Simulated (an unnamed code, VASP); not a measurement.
**Re: VASP beside the unnamed code**

Contents of INCAR:

```
  PREC = Accurate
  ENCUT = 600
  EDIFF = 1E-7
  ISMEAR = 0
  SIGMA = 0.1
  LREAL = F
  LASPH = T
  NELM = 120
  ALGO = Normal
  ISIF = 3
  LWAVE = F
  LCHARG = F
  GGA = PS
  IBRION = 2
  NSW = 70
  EDIFFG = -0.005
  GGA_COMPAT = F
  NELMIN = 4
```

File KPOINTS:

```
regular mesh
0
Gamma
  18 18 6
```

POSCAR

```
Re
1.0
    2.7767253403      0.0000000000      0.0000000000
   -1.3883626701      2.4047146840      0.0000000000
    0.0000000000      0.0000000000      8.9505499596
Re
4
Direct
    0.0000000000      0.0000000000      0.0000000000
    0.3333333333      0.6666666667      0.2500000000
    0.0000000000      0.0000000000      0.5000000000
    0.6666666667      0.3333333333      0.7500000000
```

Input for the unnamed code:

```yaml
crystal:
  lattice:
    - [2.7767253403, 0.0, 0.0]
    - [-1.3883626701, 2.404714684, 0.0]
    - [0.0, 0.0, 8.9505499596]
  atoms:
    - { symbol: Re, position: [0.0, 0.0, 0.0] }
    - { symbol: Re, position: [0.3333333333, 0.6666666667, 0.25] }
    - { symbol: Re, position: [0.0, 0.0, 0.5] }
    - { symbol: Re, position: [0.6666666667, 0.3333333333, 0.75] }
basis:
  ecutwfc: 420
kpoints:
  mp_grid: { grid: [18, 18, 6] }
hamiltonian:
  xc: pbesol
scf:
  occupations: { method: gaussian, width: 0.1 }
output:
  forces: true
  stress: true
  eigenvalues: true
relax:
  adjacent_minimum: "off"
  f_tol: 0.005
  max_steps: 50
  cell: { stress_tol: 0.05 }
```

Alike in both runs: task relaxation of cell and atoms; functional PBEsol; k mesh 18 × 18 × 6; occupations gaussian, width 0.1 eV; no spin polarisation.

|  | VASP | unnamed code |
| --- | --- | --- |
| version | VASP 6.6.1 | unnamed code |
| potentials or method | VASP PAW PBE potentials, release 64 (Re) | scalar-relativistic, plane waves, PAW |
| plane-wave cutoff (eV) | 600 | 420 |
| valence electrons in the cell | 28 | 60 |

|  | VASP | unnamed code | unnamed code less VASP |
| --- | --- | --- | --- |
| gap on the k mesh at the Fermi level, each at its own relaxed structure (eV) | none | none | - |
| relaxed volume (Å³/atom) | 14.55 | 14.55 | -0.005 |
| relaxed length of the cell vector where the two differ most in proportion (Å) | 8.870 | 8.869 | -0.0012 |

VASP's potentials were made for PBE, not for PBEsol. A gap of «none» marks a metal or a gap that the smearing closes. VASP's potentials hold 28 valence electrons a cell and the unnamed code's 60, so a difference there can come from the potentials and not from the codes.

Neither program's run includes spin-orbit coupling. Noted on VASP's run: too few bands were computed for a metal, which touches its energy and stress.

Time and hardware:

|  | VASP | unnamed code |
| --- | --- | --- |
| wall time | not given | 101 s |
| run on | 1 core | 1 thread |
| processor | virtual AMD Turin | Arm Neoverse V1 |
| launch command | `mpirun -np 1 vasp_std > vasp.out` | `dft run input.yaml --threads 1 --pin off --max-ram 2560MiB --backend cpu --events-out ev --progress --plain --runs-dir out` |

Each run was timed once on a host shared with other jobs, which can slow it. The unnamed code's time covers its whole relaxation, of 6 steps. The unnamed code was a development build. These times show the scale of the cost.
